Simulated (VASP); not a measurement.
# GaN (Cm) in VASP: notebook

GaN is run at these levels: PBE; tasks: single point.

Program: VASP 6.6.1. These are calculated values, not measurements. Logs are shortened: lines on timing, memory, paths and dates and some standing lists are left out, and cuts for length are marked.

### Step 1. The cell of the first run

Symmetry: Cm, No. 8, monoclinic system. The conventional cell has a = 5.520 Å, b = 3.187 Å, c = 3.187 Å, α = 90.00°, β = 125.26°, γ = 90.00°. Within 2.4 Å of Ga (site symmetry m) lie 4 N at 1.83 to 2.08 Å. Within 2.4 Å of N (site symmetry m) lie 4 Ga at 1.83 to 2.08 Å.

### Step 2. Single point, PBE (atom 1 (Ga) moved by (-0.150, +0.000) A along [1 1 0] and z)

Contents of INCAR:

```
ALGO = Normal
EDIFF = 1E-7
ENCUT = 520
GGA = PE
ISIF = 2
ISMEAR = 0
LASPH = True
LCHARG = False
LREAL = False
LWAVE = False
NBANDS = 16
NELM = 80
PREC = Accurate
SIGMA = 0.05
```

Contents of KPOINTS:

```
k-points
0
Gamma
  10 10 10
```

Contents of POSCAR:

```
GaN
1.0
    0.0000000000      2.2535006075      2.2535006075
    2.2535006075      0.0000000000      2.2535006075
    2.2535006075      2.2535006075      0.0000000000
Ga N
1 1
Direct
    0.0000000000      0.0000000000     -0.0470672237
    0.7500000000      0.7500000000      0.7500000000
```

Potentials or basis: VASP PAW PBE potentials, release 64 (Ga_d, N).

Run with:

```
cat potpaw_PBE.64/Ga_d/POTCAR potpaw_PBE.64/N/POTCAR > POTCAR
mpirun -np 1 vasp_std > vasp.out
```

OUTCAR:

```text
EDIFF = 1E-7
   ENCUT = 520
   GGA = PE
   ISIF = 2
   ISMEAR = 0
   LASPH = True
   LREAL = False
   NELM = 80
   PREC = Accurate

 ion  position               nearest neighbor table
   1  0.000  0.000  0.953-   2 1.83   2 1.96   2 1.96   2 2.08
   2  0.750  0.750  0.750-   1 1.83   1 1.96   1 1.96   1 2.08

  LATTYP: Found a face centered cubic cell.
 ALAT       =     4.5070012150

  Lattice vectors:

 A1 = (   0.0000000000,   2.2535006075,   2.2535006075)
 A2 = (   2.2535006075,   0.0000000000,   2.2535006075)
 A3 = (   2.2535006075,   2.2535006075,   0.0000000000)

Analysis of symmetry for initial positions (statically):
=====================================================================
 Subroutine PRICEL returns:
 Original cell was already a primitive cell.

 Routine SETGRP: Setting up the symmetry group for a
 face centered cubic supercell.

 Subroutine GETGRP returns: Found  2 space group operations
 (whereof  2 operations were pure point group operations)
 out of a pool of 48 trial point group operations.

The static configuration has the point symmetry C_1h.

Analysis of symmetry for dynamics (positions and initial velocities):
=====================================================================
 Subroutine PRICEL returns:
 Original cell was already a primitive cell.

 Routine SETGRP: Setting up the symmetry group for a
 face centered cubic supercell.

 Subroutine GETGRP returns: Found  2 space group operations
 (whereof  2 operations were pure point group operations)
 out of a pool of 48 trial point group operations.

The dynamic configuration has the point symmetry C_1h.

 Subroutine INISYM returns: Found  2 space group operations
 (whereof  2 operations are pure point group operations),
 and found     1 'primitive' translations

----------------------------------------------------------------------------------------

                                     Primitive cell

  volume of cell :      22.8877

  direct lattice vectors                    reciprocal lattice vectors
     0.000000000  2.253500607  2.253500607    -0.221877020  0.221877020  0.221877020
     2.253500607  0.000000000  2.253500607     0.221877020 -0.221877020  0.221877020
     2.253500607  2.253500607  0.000000000     0.221877020  0.221877020 -0.221877020

  length of vectors
     3.186931122  3.186931122  3.186931122     0.384302272  0.384302272  0.384302272

  position of ions in fractional coordinates (direct lattice)
     0.000000000  0.000000000  0.952932776
     0.750000000  0.750000000  0.750000000

  ion indices of the primitive-cell ions
   primitive index   ion index
                 1           1
                 2           2

----------------------------------------------------------------------------------------

 KPOINTS: k-points

Automatic generation of k-mesh.
 Grid dimensions read from file:
 generate k-points for:   10   10   10

 Generating k-lattice:

  Cartesian coordinates                     Fractional coordinates (reciprocal lattice)
    -0.022187702  0.022187702  0.022187702     0.100000000  0.000000000  0.000000000
     0.022187702 -0.022187702  0.022187702     0.000000000  0.100000000  0.000000000
     0.022187702  0.022187702 -0.022187702     0.000000000  0.000000000  0.100000000

  Length of vectors
     0.038430227  0.038430227  0.038430227

  Shift w.r.t. Gamma in fractional coordinates (k-lattice)
     0.000000000  0.000000000  0.000000000

 Subroutine IBZKPT returns following result:
 ===========================================

 Found    282 irreducible k-points:

 Following reciprocal coordinates:
            Coordinates               Weight
  0.000000  0.000000  0.000000      1.000000
  0.100000  0.000000  0.000000      4.000000
  0.000000  0.000000  0.100000      2.000000
  0.100000  0.100000  0.100000      2.000000
  0.200000  0.000000  0.000000      4.000000
  0.000000  0.000000  0.200000      2.000000
[... 16 lines left out ...]
  0.200000  0.100000  0.200000      4.000000
  0.100000 -0.100000 -0.100000      4.000000
 [... further k-points ...]
   k-points           NKPTS =    282   k-points in BZ     NKDIM =    282   number of bands    NBANDS=     16
   number of dos      NEDOS =    301   number of ions     NIONS =      2
   total plane-waves  NPLWV =  13824
   dimension x,y,z NGX =    24 NGY =   24 NGZ =   24
   dimension x,y,z NGXF=    48 NGYF=   48 NGZF=   48
   ions per type =               1   1
   NGX,Y,Z   is equivalent  to a cutoff of  12.52, 12.52, 12.52 a.u.
   NGXF,Y,Z  is equivalent  to a cutoff of  25.04, 25.04, 25.04 a.u.
 SYSTEM =  unknown system
   PREC   = accura    normal or accurate (medium, high low for compatibility)
   ISTART =      0    job   : 0-new  1-cont  2-samecut
   ICHARG =      2    charge: 1-file 2-atom 10-const
   ISPIN  =      1    spin polarized calculation?
   LNONCOLLINEAR =      F non collinear calculations
   LSORBIT =      F    spin-orbit coupling
   LASPH  =      T    aspherical Exc in radial PAW
   ENCUT  =  520.0 eV  38.22 Ry    6.18 a.u.   5.93  5.93  5.93*2*pi/ulx,y,z
   NELM   =     80;   NELMIN=  2; NELMDL= -5     # of ELM steps
   EDIFF  = 0.1E-06   stopping-criterion for ELM
   LREAL  =      F    real-space projection
   EDIFFG = 0.1E-05   stopping-criterion for IOM
   NSW    =      0    number of steps for IOM
   IBRION =     -1    ionic relax: 0-MD 1-quasi-New 2-CG
   NFREE  =      0    steps in history (QN), initial steepest desc. (CG)
   ISIF   =      2    stress and relaxation
   ISYM   =      2    0-nonsym 1-usesym 2-fastsym
   POTIM  = 0.5000    time-step for ionic-motion
   TEBEG  =    0.0;   TEEND  =   0.0 temperature during run
   PSTRESS=    0.0 pullay stress
   NELECT =      18.0000    total number of electrons
   NUPDOWN=      -1.0000    fix difference up-down
   EMIN   =  10.00;   EMAX   =-10.00  energy-range for DOS
   EFERMI =   0.00;   METHOD = LEGACY
   ISMEAR =     0;   SIGMA  =   0.05  broadening in eV -4-tet -1-fermi 0-gaus
   EFERMI_NEDOS =   21; number of points for ismear=-14 and -15
   IALGO  =     38    algorithm
   IMIX   =      4    mixing-type and parameters
     AMIX     =   0.40;   BMIX     =  1.00
     AMIX_MAG =   1.60;   BMIX_MAG =  1.00
  volume/ion in A,a.u.               =      11.44        77.23
[... 37 lines left out ...]
      3      -8.1926      2.00000
      4      -8.1290      2.00000
      5      -7.8867      2.00000
      6      -7.8796      2.00000
[... 8 lines left out ...]
     15      23.7722      0.00000
     16      24.1431      0.00000

 k-point     2 :       0.1000    0.0000    0.0000
  band No.  band energies     occupation
      1     -10.6255      2.00000
      2      -8.2213      2.00000
      3      -8.1725      2.00000
      4      -8.0870      2.00000
      5      -7.8879      2.00000
      6      -7.8810      2.00000
[... 8 lines left out ...]
     15      22.8293      0.00000
     16      22.9737      0.00000

 k-point     3 :       0.0000    0.0000    0.1000
  band No.  band energies     occupation
      1     -10.6336      2.00000
      2      -8.2201      2.00000
      3      -8.1823      2.00000
      4      -8.0780      2.00000
      5      -7.8879      2.00000
      6      -7.8804      2.00000
[... 8 lines left out ...]
     15      22.9323      0.00000
     16      23.0321      0.00000

 k-point     4 :       0.1000    0.1000    0.1000
  band No.  band energies     occupation
      1     -10.6175      2.00000
      2      -8.2047      2.00000
      3      -8.1751      2.00000
      4      -8.1015      2.00000
      5      -7.8876      2.00000
      6      -7.8814      2.00000
[... 8 lines left out ...]
     15      22.7239      0.00000
     16      22.9160      0.00000

 k-point     5 :       0.2000    0.0000    0.0000
  band No.  band energies     occupation
      1     -10.3515      2.00000
      2      -8.1936      2.00000
      3      -8.1386      2.00000
      4      -7.9252      2.00000
      5      -7.8833      2.00000
      6      -7.8786      2.00000
[... 8 lines left out ...]
     15      21.9939      0.00000
     16      22.1952      0.00000

 k-point     6 :       0.0000    0.0000    0.2000
  band No.  band energies     occupation
      1     -10.3821      2.00000
      2      -8.1991      2.00000
      3      -8.1590      2.00000
      4      -7.8949      2.00000
      5      -7.8869      2.00000
      6      -7.8776      2.00000
[... 8 lines left out ...]
     15      22.2666      0.00000
     16      22.3497      0.00000

 k-point     7 :       0.2000    0.2000    0.2000
  band No.  band energies     occupation
      1     -10.3217      2.00000
      2      -8.1445      2.00000
      3      -8.1342      2.00000
      4      -7.9775      2.00000
      5      -7.8842      2.00000
      6      -7.8783      2.00000
[... 8 lines left out ...]
     15      21.7486      0.00000
     16      21.9429      0.00000

 k-point     8 :       0.3000    0.0000    0.0000
  band No.  band energies     occupation
      1     -10.0556      2.00000
      2      -8.1574      2.00000
      3      -8.1151      2.00000
      4      -7.8765      2.00000
      5      -7.8673      2.00000
      6      -7.5283      2.00000
[... 8 lines left out ...]
     15      22.3259      0.00000
     16      22.8640      0.00000

 k-point     9 :       0.0000    0.0000    0.3000
  band No.  band energies     occupation
      1     -10.1120      2.00000
      2      -8.1747      2.00000
      3      -8.1397      2.00000
      4      -7.8755      2.00000
      5      -7.8684      2.00000
      6      -7.4970      2.00000
[... 8 lines left out ...]
     15      22.7720      0.00000
     16      22.9960      0.00000
[... 172 lines left out ...]
 k-point    19 :       0.2000    0.1000    0.0000
  band No.  band energies     occupation
      1     -10.3684      2.00000
      2      -8.1922      2.00000
      3      -8.1372      2.00000
      4      -7.9764      2.00000
      5      -7.8802      2.00000
      6      -7.8693      2.00000
[... 8 lines left out ...]
     15      23.8503      0.00000
     16      24.0116      0.00000

 k-point    20 :       0.0000    0.2000    0.1000
  band No.  band energies     occupation
      1     -10.3687      2.00000
      2      -8.1805      2.00000
      3      -8.1247      2.00000
      4      -7.9901      2.00000
      5      -7.8894      2.00000
      6      -7.8646      2.00000
[... 8 lines left out ...]
     15      23.7330      0.00000
     16      23.9426      0.00000

 k-point    21 :       0.1000    0.0000    0.2000
  band No.  band energies     occupation
      1     -10.3898      2.00000
      2      -8.1857      2.00000
      3      -8.1486      2.00000
      4      -7.9759      2.00000
      5      -7.8741      2.00000
      6      -7.8650      2.00000
[... 8 lines left out ...]
     15      23.7307      0.00000
     16      24.2306      0.00000

 k-point    22 :       0.1000    0.1000   -0.1000
  band No.  band energies     occupation
      1     -10.3893      2.00000
      2      -8.2163      2.00000
      3      -8.1412      2.00000
      4      -7.9617      2.00000
      5      -7.8724      2.00000
      6      -7.8641      2.00000
[... 8 lines left out ...]
     15      23.8238      0.00000
     16      24.2834      0.00000

 k-point    23 :       0.2000    0.1000    0.2000
  band No.  band energies     occupation
      1     -10.3600      2.00000
      2      -8.1530      2.00000
      3      -8.1350      2.00000
      4      -8.0104      2.00000
      5      -7.8879      2.00000
      6      -7.8635      2.00000
[... 8 lines left out ...]
     15      23.7646      0.00000
     16      24.0180      0.00000

 k-point    24 :       0.1000   -0.1000   -0.1000
  band No.  band energies     occupation
      1     -10.3804      2.00000
      2      -8.2077      2.00000
      3      -8.1256      2.00000
      4      -7.9803      2.00000
      5      -7.8716      2.00000
      6      -7.8664      2.00000
[... 8 lines left out ...]
     15      23.9513      0.00000
     16      24.0664      0.00000

 [... further k-points ...]

------------------------ aborting loop because EDIFF is reached ----------------------------------------

  FORCE on cell =-STRESS in cart. coord.  units (eV):
  Direction    XX          YY          ZZ          XY          YZ          ZX
  --------------------------------------------------------------------------------------
  -------------------------------------------------------------------------------------
  Total        0.9609165      0.9609165      1.1947677      0.4142870      0.9490158      0.9490154
  in kB       67.2656301     67.2656301     83.6355700     29.0007220     66.4325586     66.4325291
  external PRESSURE =      72.7222768 kB  Pullay stress =       0.0000000 kB

 VOLUME and BASIS-vectors are now :
 -----------------------------------------------------------------------------
  energy-cutoff  :      520.00
  volume of cell :       22.89
      direct lattice vectors                 reciprocal lattice vectors
     0.000000000  2.253500607  2.253500607    -0.221877020  0.221877020  0.221877020
     2.253500607  0.000000000  2.253500607     0.221877020 -0.221877020  0.221877020
     2.253500607  2.253500607  0.000000000     0.221877020  0.221877020 -0.221877020

 POSITION                                       TOTAL-FORCE (eV/Angst)
 -----------------------------------------------------------------------------------
      2.14743      2.14743      0.00000         1.347247      1.347247      0.610946
      3.38025      3.38025      3.38025        -1.347247     -1.347247     -0.610946
 -----------------------------------------------------------------------------------
    total drift:                               -0.000018     -0.000018      0.000120

  FREE ENERGIE OF THE ION-ELECTRON SYSTEM (eV)
  ---------------------------------------------------
  free  energy   TOTEN  =       -12.0028797313 eV

  energy  without entropy=      -12.0028797313  energy(sigma->0) =      -12.00287973
```

It took 87 s on 1 thread of AMD EPYC 7R13 (Zen 3), shared host; peak memory 0.19 GiB.

What came out:

```yaml
Free_energy: -12.0029 eV
Pressure: 7.3 GPa
Largest_force: 2.001 eV/Å
Band_gap_on_the_k_mesh: 1.50 eV, direct
```

Forces on the atoms (eV/Å):
```
Ga   1.347  1.347  0.611
N   -1.347 -1.347 -0.611
```

Stress tensor (GPa, compression positive):
```
6.73 2.90 6.64
2.90 6.73 6.64
6.64 6.64 8.36
```

Caveat: the cell differs from its parent crystal (atom 1 (Ga) moved by (-0.150, +0.000) A along [1 1 0] and z); forces of over 1 eV/Å act on the atoms, so gaps and moduli don't describe the material at rest.

### Step 3. Single point, PBE (atom 1 (Ga) moved by (-0.300, +0.000) A along [1 1 0] and z)

Contents of INCAR:

```
SYSTEM = GaN
ALGO = Normal
EDIFF = 1E-6
ENCUT = 520
GGA = PE
ISIF = 2
ISMEAR = 0
LASPH = .TRUE.
LCHARG = .FALSE.
LREAL = .FALSE.
LWAVE = .FALSE.
NBANDS = 16
NELM = 80
PREC = Accurate
SIGMA = 0.05
```

Contents of KPOINTS:

```
k-points
0
G
  10 10 10
  0 0 0
```

POSCAR, as its differences from that of step 2:

```diff
@@ -8,3 +8,3 @@
 Direct
-    0.0000000000      0.0000000000     -0.0470672237
+    0.0000000000      0.0000000000     -0.0941344474
     0.7500000000      0.7500000000      0.7500000000
```

Potentials or basis: VASP PAW PBE potentials, release 64 (Ga_d, N).

Run with:

```
cat potpaw_PBE.64/Ga_d/POTCAR potpaw_PBE.64/N/POTCAR > POTCAR
mpirun -np 1 vasp_std > vasp.out
```

Wall time 1.8 min (1 thread of Intel Xeon 8259CL, shared host); peak memory 0.22 GiB.

Results (log left out):

```yaml
Free_energy: -11.5516 eV
Pressure: 14.3 GPa
Largest_force: 4.919 eV/Å
Band_gap_on_the_k_mesh: 1.43 eV, direct
```

Forces on the atoms (eV/Å):
```
Ga   2.977  2.977  2.543
N   -2.977 -2.977 -2.543
```

Stress tensor (GPa, compression positive):
```
11.63 11.11 15.41
11.11 11.63 15.41
15.41 15.41 19.61
```

Levels at points of the mesh, in eV from the valence-band top:
```csv
k point,band 6,band 7,band 8,band 9,band 10,band 11,band 12,band 13
"(0.00, 0.00, 0.00)",-13.60,-1.05,-0.20,0.00,1.43,9.85,10.07,10.93
"(0.50, 0.00, 0.00)",-12.17,-7.32,-1.98,-0.51,4.17,8.13,8.96,11.73
"(0.00, 0.00, 0.50)",-12.20,-6.64,-1.79,-0.78,3.94,8.17,8.84,10.72
"(0.50, 0.50, 0.50)",-12.18,-8.08,-1.73,-0.86,4.70,8.29,9.76,11.35
"(0.50, 0.50, 0.00)",-11.86,-6.64,-3.08,-2.52,2.75,5.94,11.16,13.51
"(0.00, 0.50, 0.50)",-11.75,-6.44,-3.20,-2.68,2.84,6.19,11.12,13.42
```

Caveat: the cell differs from its parent crystal (atom 1 (Ga) moved by (-0.300, +0.000) A along [1 1 0] and z); forces of over 1 eV/Å act on the atoms, so gaps and moduli don't describe the material at rest.

### Step 4. Single point, PBE (atom 1 (Ga) moved by (-0.150, -0.300) A along [1 1 0] and z)

Contents of INCAR:

```
SYSTEM = GaN
PREC = Accurate
ENCUT = 520
EDIFF = 1E-6
ISMEAR = 0
SIGMA = 0.05
LREAL = .FALSE.
LASPH = .TRUE.
NELM = 100
ALGO = Normal
ISIF = 2
LWAVE = .FALSE.
LCHARG = .TRUE.
GGA = PE
LELF = .TRUE.
LVHAR = .TRUE.
NBANDS = 16
```

Contents of KPOINTS:

```
regular mesh
0
G
  10 10 10
  0 0 0
```

POSCAR, as its differences from that of step 3:

```diff
@@ -8,3 +8,3 @@
 Direct
-    0.0000000000      0.0000000000     -0.0941344474
+   -0.0665631061     -0.0665631061      0.0194958824
     0.7500000000      0.7500000000      0.7500000000
```

Run with:

```
cat potpaw_PBE.64/Ga_d/POTCAR potpaw_PBE.64/N/POTCAR > POTCAR
mpirun -np 1 vasp_std > vasp.out
```

It took 1.8 min on 1 thread of Intel Xeon 8259CL, shared host; peak memory 0.22 GiB.

The run converged. Its results:

```yaml
Free_energy: -11.2320 eV
Pressure: 19.4 GPa
Largest_force: 6.884 eV/Å
Band_gap_on_the_k_mesh: 1.46 eV, direct
```

Forces on the atoms (eV/Å):
```
Ga   3.776  3.776  4.344
N   -3.776 -3.776 -4.344
```

Stress tensor (GPa, compression positive):
```
23.31 25.13 17.25
25.13 23.31 17.25
17.25 17.25 11.49
```

Levels at points of the mesh, in eV from the valence-band top:
```
           k point  band 6  band 7  band 8  band 9  band 10  band 11  band 12  band 13
(0.00, 0.00, 0.00)  -13.63   -1.23   -0.03    0.00     1.46     9.86    10.01    11.27
(0.50, 0.00, 0.00)  -12.11   -6.79   -2.05   -0.49     3.99     8.09     8.75    11.46
(0.00, 0.00, 0.50)  -12.20   -7.46   -1.82   -0.45     4.15     8.27     8.61    12.07
(0.50, 0.50, 0.50)  -12.17   -8.17   -1.63   -0.93     4.81     8.37     9.73    11.46
(0.50, 0.50, 0.00)  -11.60   -6.26   -3.33   -2.70     2.85     6.43    11.07    13.02
(0.00, 0.50, 0.50)  -11.85   -6.59   -2.84   -2.65     2.72     5.93    11.08    13.54
```

Caveat: the cell differs from its parent crystal (atom 1 (Ga) moved by (-0.150, -0.300) A along [1 1 0] and z); forces of over 1 eV/Å act on the atoms, so gaps and moduli don't describe the material at rest.

### Step 5. Single point, PBE (atom 1 (Ga) moved by (-0.150, +0.300) A along [1 1 0] and z)

Contents of INCAR:

```
ALGO = Normal ; EDIFF = 1E-6
ENCUT = 520 ; GGA = PE
ISIF = 2 ; ISMEAR = 0
LASPH = T ; LCHARG = F
LREAL = F ; LWAVE = F
NBANDS = 16 ; NELM = 80
PREC = Accurate ; SIGMA = 0.05
```

Contents of KPOINTS:

```
k-points
0
Gamma
  10 10 10
```

POSCAR, as its differences from that of step 4:

```diff
@@ -8,3 +8,3 @@
 Direct
-   -0.0665631061     -0.0665631061      0.0194958824
+    0.0665631061      0.0665631061     -0.1136303298
     0.7500000000      0.7500000000      0.7500000000
```

Run with:

```
cat potpaw_PBE.64/Ga_d/POTCAR potpaw_PBE.64/N/POTCAR > POTCAR
mpirun -np 1 vasp_std > vasp.out
```

Run time: 1.7 min. Hardware: 1 thread of Intel Xeon 8259CL, shared host; peak memory 0.22 GiB.

It converged, with:

| Quantity | Value |
| --- | --- |
| Free energy | -11.6172 eV |
| Pressure | 13.2 GPa |
| Largest force | 2.947 eV/Å |
| Band gap on the k mesh | 1.44 eV, direct |

Forces on the atoms (eV/Å):
```
Ga   0.075  0.075 -2.945
N   -0.075 -0.075  2.945
```

Stress tensor (GPa, compression positive):
```
 16.74 -16.45   0.66
-16.45  16.74   0.66
  0.66   0.66   6.15
```

Levels at points of the mesh, in eV from the valence-band top:
```
           k point  band 7  band 8  band 9  band 10  band 11  band 12
(0.00, 0.00, 0.00)   -1.13   -0.24    0.00     1.44     9.97    10.25
(0.50, 0.00, 0.00)   -7.87   -1.89   -0.57     4.46     8.14     9.26
(0.00, 0.00, 0.50)   -6.52   -1.85   -0.79     3.93     8.09     8.96
(0.50, 0.50, 0.50)   -7.15   -2.23   -0.44     4.17     7.98     9.15
(0.50, 0.50, 0.00)   -6.30   -3.51   -2.59     2.87     6.36    11.08
(0.00, 0.50, 0.50)   -6.66   -3.08   -2.47     2.73     5.87    11.12
```

Caveat: the cell differs from its parent crystal (atom 1 (Ga) moved by (-0.150, +0.300) A along [1 1 0] and z); forces of over 1 eV/Å act on the atoms, so gaps and moduli don't describe the material at rest.
